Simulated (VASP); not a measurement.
# BP in VASP: single point with PBE+D4

Aim: the single point of BP with PBE+D4.

Program: VASP 6.6.1. These are calculated values, not measurements. Logs are shortened: lines on timing, memory, paths and dates and some standing lists are left out, and cuts for length are marked.

## Step 1: The cell of the first run

The cell holds a slab with vacuum, 2 atoms: a = 3.202 Å, b = 3.202 Å, c = 18.200 Å, α = 90.00°, β = 90.00°, γ = 120.00°.

## Step 2: Single point, PBE+D4

INCAR

```
ALGO = Normal
DIPOL = 0.5 0.5 0.599
EDIFF = 1E-6
ENCUT = 420
GGA = PE
GGA_COMPAT = F
IDIPOL = 3
ISIF = 2
ISMEAR = 0
IVDW = 13
LASPH = T
LCHARG = T
LDIPOL = T
LELF = T
LREAL = F
LVACPOTAV = T
LVHAR = T
LWAVE = F
NBANDS = 11
NELM = 120
NELMDL = -8
PREC = Accurate
SIGMA = 0.04
```

KPOINTS

```
k-points
0
Gamma
  12 12 1
```

POSCAR

```
BP
1.0
    3.2021621081      0.0000000000      0.0000000000
   -1.6010810541      2.7731537327      0.0000000000
    0.0000000000      0.0000000000     18.2000000000
B P
1 1
Direct
    0.0000000000      0.0000000000      0.5992889706
    0.6666666667      0.3333333333      0.5989482584
```

Potentials or basis: VASP PAW PBE potentials, release 64 (B, P).

Command:

```console
$ cat potpaw_PBE.64/B/POTCAR potpaw_PBE.64/P/POTCAR > POTCAR
$ mpirun -np 1 vasp_std > vasp.out
```

OUTCAR:

```text
EDIFF = 1E-6
   ENCUT = 420
   GGA = PE
   ISIF = 2
   ISMEAR = 0
   IVDW = 13
   LASPH = T
   LREAL = F
   NELM = 120
   NELMDL = -8
   PREC = Accurate

 ion  position               nearest neighbor table
   1  0.000  0.000  0.599-   2 1.85   2 1.85   2 1.85
   2  0.667  0.333  0.599-   1 1.85   1 1.85   1 1.85

  LATTYP: Found a hexagonal cell.
 ALAT       =     3.2021621081
 C/A-ratio  =     5.6836597854

  Lattice vectors:

 A1 = (   3.2021621081,   0.0000000000,   0.0000000000)
 A2 = (  -1.6010810541,   2.7731537327,   0.0000000000)
 A3 = (   0.0000000000,   0.0000000000,  18.2000000000)

Analysis of symmetry for initial positions (statically):
=====================================================================
 Subroutine PRICEL returns:
 Original cell was already a primitive cell.

 Routine SETGRP: Setting up the symmetry group for a
 hexagonal supercell.

 Subroutine GETGRP returns: Found  6 space group operations
 (whereof  6 operations were pure point group operations)
 out of a pool of 24 trial point group operations.

The static configuration has the point symmetry C_3v.

Analysis of symmetry for dynamics (positions and initial velocities):
=====================================================================
 Subroutine PRICEL returns:
 Original cell was already a primitive cell.

 Routine SETGRP: Setting up the symmetry group for a
 hexagonal supercell.

 Subroutine GETGRP returns: Found  6 space group operations
 (whereof  6 operations were pure point group operations)
 out of a pool of 24 trial point group operations.

The dynamic configuration has the point symmetry C_3v.

 Subroutine INISYM returns: Found  6 space group operations
 (whereof  6 operations are pure point group operations),
 and found     1 'primitive' translations

----------------------------------------------------------------------------------------

                                     Primitive cell

  volume of cell :     161.6176

  direct lattice vectors                    reciprocal lattice vectors
     3.202162108  0.000000000  0.000000000     0.312288999  0.180300138  0.000000000
    -1.601081054  2.773153733  0.000000000     0.000000000  0.360600275  0.000000000
     0.000000000  0.000000000 18.200000000     0.000000000  0.000000000  0.054945055

  length of vectors
     3.202162108  3.202162108 18.200000000     0.360600276  0.360600275  0.054945055

  position of ions in fractional coordinates (direct lattice)
     0.000000000  0.000000000  0.599288971
     0.666666667  0.333333333  0.598948258

  ion indices of the primitive-cell ions
   primitive index   ion index
                 1           1
                 2           2

----------------------------------------------------------------------------------------

 KPOINTS: k-points

Automatic generation of k-mesh.
 Grid dimensions read from file:
 generate k-points for:   12   12    1

 Generating k-lattice:

  Cartesian coordinates                     Fractional coordinates (reciprocal lattice)
     0.026024083  0.015025011  0.000000000     0.083333333 -0.000000000  0.000000000
     0.000000000  0.030050023  0.000000000     0.000000000  0.083333333  0.000000000
     0.000000000  0.000000000  0.054945055     0.000000000  0.000000000  1.000000000

  Length of vectors
     0.030050023  0.030050023  0.054945055

  Shift w.r.t. Gamma in fractional coordinates (k-lattice)
     0.000000000  0.000000000  0.000000000

 Subroutine IBZKPT returns following result:
 ===========================================

 Found     19 irreducible k-points:

 Following reciprocal coordinates:
            Coordinates               Weight
  0.000000  0.000000  0.000000      1.000000
  0.083333  0.000000  0.000000      6.000000
  0.166667  0.000000  0.000000      6.000000
  0.250000  0.000000  0.000000      6.000000
  0.333333  0.000000  0.000000      6.000000
  0.416667  0.000000  0.000000      6.000000
[... 11 lines left out ...]
  0.333333  0.250000  0.000000     12.000000
  0.333333  0.333333  0.000000      2.000000
   k-points           NKPTS =     19   k-points in BZ     NKDIM =     19   number of bands    NBANDS=     11
   number of dos      NEDOS =    301   number of ions     NIONS =      2
   total plane-waves  NPLWV =  72576
   dimension x,y,z NGX =    24 NGY =   24 NGZ =  126
   dimension x,y,z NGXF=    48 NGYF=   48 NGZF=  252
   ions per type =               1   1
   NGX,Y,Z   is equivalent  to a cutoff of  12.46, 12.46, 11.51 a.u.
   NGXF,Y,Z  is equivalent  to a cutoff of  24.92, 24.92, 23.02 a.u.
 SYSTEM =  unknown system
   PREC   = accura    normal or accurate (medium, high low for compatibility)
   ISTART =      0    job   : 0-new  1-cont  2-samecut
   ICHARG =      2    charge: 1-file 2-atom 10-const
   ISPIN  =      1    spin polarized calculation?
   LNONCOLLINEAR =      F non collinear calculations
   LSORBIT =      F    spin-orbit coupling
   LASPH  =      T    aspherical Exc in radial PAW
   ENCUT  =  420.0 eV  30.87 Ry    5.56 a.u.   5.35  5.35 30.41*2*pi/ulx,y,z
   NELM   =    120;   NELMIN=  2; NELMDL= -8     # of ELM steps
   EDIFF  = 0.1E-05   stopping-criterion for ELM
   LREAL  =      F    real-space projection
   EDIFFG = 0.1E-04   stopping-criterion for IOM
   NSW    =      0    number of steps for IOM
   IBRION =     -1    ionic relax: 0-MD 1-quasi-New 2-CG
   NFREE  =      0    steps in history (QN), initial steepest desc. (CG)
   ISIF   =      2    stress and relaxation
   ISYM   =      2    0-nonsym 1-usesym 2-fastsym
   POTIM  = 0.5000    time-step for ionic-motion
   TEBEG  =    0.0;   TEEND  =   0.0 temperature during run
   PSTRESS=    0.0 pullay stress
   NELECT =       8.0000    total number of electrons
   NUPDOWN=      -1.0000    fix difference up-down
   EMIN   =  10.00;   EMAX   =-10.00  energy-range for DOS
   EFERMI =   0.00;   METHOD = LEGACY
   ISMEAR =     0;   SIGMA  =   0.04  broadening in eV -4-tet -1-fermi 0-gaus
   EFERMI_NEDOS =   21; number of points for ismear=-14 and -15
   IALGO  =     38    algorithm
   IMIX   =      4    mixing-type and parameters
     AMIX     =   0.40;   BMIX     =  1.00
     AMIX_MAG =   1.60;   BMIX_MAG =  1.00
  volume/ion in A,a.u.               =      80.81       545.32
  Fermi-wavevector in a.u.,A,eV,Ry     =   0.601093  1.135902  4.915965  0.361313
  Thomas-Fermi vector in A             =   1.653198
   LORBIT       =      0    0 simple, 1 ext, 2 COOP (PROOUT), +10 PAW based schemes
   GGA     = PE    functional components
   LHFCALC =     F    Hartree Fock is set to
   AEXX    =    0.0000 exact exchange contribution
   IVDW    =    13    specifies the selected vdW correction
   LEPSILON=     F    determine dielectric tensor
   LRPA    =     F    only Hartree local field effects (RPA)
 non-spin polarized calculation
 Gauss-broadening in eV      SIGMA  =   0.04
  energy-cutoff  :      420.00
  volume of cell :      161.62
 maximum number of plane-waves:      3217
 NGX is ok and might be reduce to    24
   NGX = 11   NGY = 11   NGZ = 61

 dipolmoment           0.000000      0.000000     -0.000000 electrons x Angstroem

 number of electron       7.9999999 magnetization

 dipolmoment           0.000000      0.000000      0.000127 electrons x Angstroem

 Free energy of the ion-electron system (eV)
  ---------------------------------------------------
  ext. energy  EPLUGINS =         0.00000000
  ---------------------------------------------------
  free energy    TOTEN  =       -12.16997571 eV

  energy without entropy =      -12.16997571  energy(sigma->0) =      -12.16997571

 E-fermi :  -3.1093     XC(G=0):  -2.3597

 val. band max:       -3.3409879308   @ k =   0.3333   0.3333   0.0000
 cond. band min:      -2.4442635937   @ k =   0.3333   0.3333   0.0000
 fundamental gap:      0.8967243371
 Fermi energy:        -3.1092529839

 k-point     1 :       0.0000    0.0000    0.0000
  band No.  band energies     occupation
      1     -17.0653      2.00000
      2      -7.5184      2.00000
      3      -4.9790      2.00000
      4      -4.9790      2.00000
      5       0.4100      0.00000
      6       1.3557      0.00000
      7       1.3557      0.00000
      8       1.5791      0.00000
      9       1.9153      0.00000
     10       2.4245      0.00000
     11       3.2721      0.00000

 k-point     2 :       0.0833    0.0000    0.0000
  band No.  band energies     occupation
      1     -16.9590      2.00000
      2      -7.4031      2.00000
      3      -5.5164      2.00000
      4      -5.1851      2.00000
      5       0.5289      0.00000
      6       1.1714      0.00000
      7       1.7116      0.00000
      8       1.7897      0.00000
      9       2.0672      0.00000
     10       2.9147      0.00000
     11       3.4032      0.00000

 k-point     3 :       0.1667    0.0000    0.0000
  band No.  band energies     occupation
      1     -16.6429      2.00000
      2      -7.0598      2.00000
      3      -6.7832      2.00000
      4      -5.6610      2.00000
      5       0.6441      0.00000
      6       1.0270      0.00000
      7       2.1064      0.00000
      8       2.4787      0.00000
      9       2.9439      0.00000
     10       3.4409      0.00000
     11       3.8224      0.00000
[... 197 lines left out ...]
 k-point    18 :       0.3333    0.2500    0.0000
  band No.  band energies     occupation
      1     -13.8607      2.00000
      2     -11.1882      2.00000
      3      -9.1990      2.00000
      4      -3.8393      2.00000
      5      -1.9849      0.00000
      6       3.1733      0.00000
      7       3.4125      0.00000
      8       4.7361      0.00000
      9       5.8015      0.00000
     10       6.6531      0.00000
     11       6.9213      0.00000

 k-point    19 :       0.3333    0.3333    0.0000
  band No.  band energies     occupation
      1     -13.6018      2.00000
      2     -11.2583      2.00000
      3      -9.6328      2.00000
      4      -3.3410      2.00000
      5      -2.4443      0.00000
      6       3.0529      0.00000
      7       3.9990      0.00000
      8       5.1826      0.00000
      9       6.3320      0.00000
     10       7.3281      0.00000
     11       7.4235      0.00000

------------------------ aborting loop because EDIFF is reached ----------------------------------------

  DFT-D4 for vdW energy calculation

  Edisp (eV):   -0.30502

  FORCE on cell =-STRESS in cart. coord.  units (eV):
  Direction    XX          YY          ZZ          XY          YZ          ZX
  --------------------------------------------------------------------------------------
  -------------------------------------------------------------------------------------
  Total      -0.00229    -0.00229    -0.00494     0.00000    -0.00000    -0.00000
  in kB      -0.02271    -0.02271    -0.04893     0.00000    -0.00000    -0.00000
  external pressure =       -0.03 kB  Pullay stress =        0.00 kB

 VOLUME and BASIS-vectors are now :
 -----------------------------------------------------------------------------
  energy-cutoff  :      420.00
  volume of cell :      161.62
      direct lattice vectors                 reciprocal lattice vectors
     3.202162108  0.000000000  0.000000000     0.312288999  0.180300138  0.000000000
    -1.601081054  2.773153733  0.000000000     0.000000000  0.360600275  0.000000000
     0.000000000  0.000000000 18.200000000     0.000000000  0.000000000  0.054945055

 POSITION                                       TOTAL-FORCE (eV/Angst)
 -----------------------------------------------------------------------------------
      0.00000      0.00000     10.90706         0.000000      0.000000     -0.016105
      1.60108      0.92438     10.90086         0.000000      0.000000      0.016105
 -----------------------------------------------------------------------------------
    total drift:                                0.000000     -0.000000     -0.000132

  FREE ENERGIE OF THE ION-ELECTRON SYSTEM (eV)
  ---------------------------------------------------
  free  energy   TOTEN  =       -12.4749918449 eV

  energy  without entropy=      -12.4749918449  energy(sigma->0) =      -12.47499184

 vacuum level on the upper side and lower side of the slab         1.775         1.772
```

Wall time 21 s (1 thread of Intel Xeon 6975P-C (Granite Rapids), shared host); peak memory 0.25 GiB.

What came out:

| Item | Value |
| --- | --- |
| Free energy | -12.4750 eV |
| Largest force | 0.016 eV/Å |
| Band gap on the k mesh | 0.90 eV |
| Dispersion energy per atom | -0.153 eV |

Forces on the atoms (eV/Å):
```
B    0.000  0.000 -0.016
P    0.000  0.000  0.016
```

Levels at points of the mesh, in eV from the valence-band top:
```csv
k point,band 1,band 2,band 3,band 4,band 5,band 6,band 7,band 8,band 9
"(0.00, 0.00, 0.00)",-13.72,-4.18,-1.64,-1.64,3.75,4.70,4.70,4.92,5.26
"(0.50, 0.00, 0.00)",-10.91,-8.34,-3.64,-1.06,1.47,2.88,7.87,8.81,9.38
```
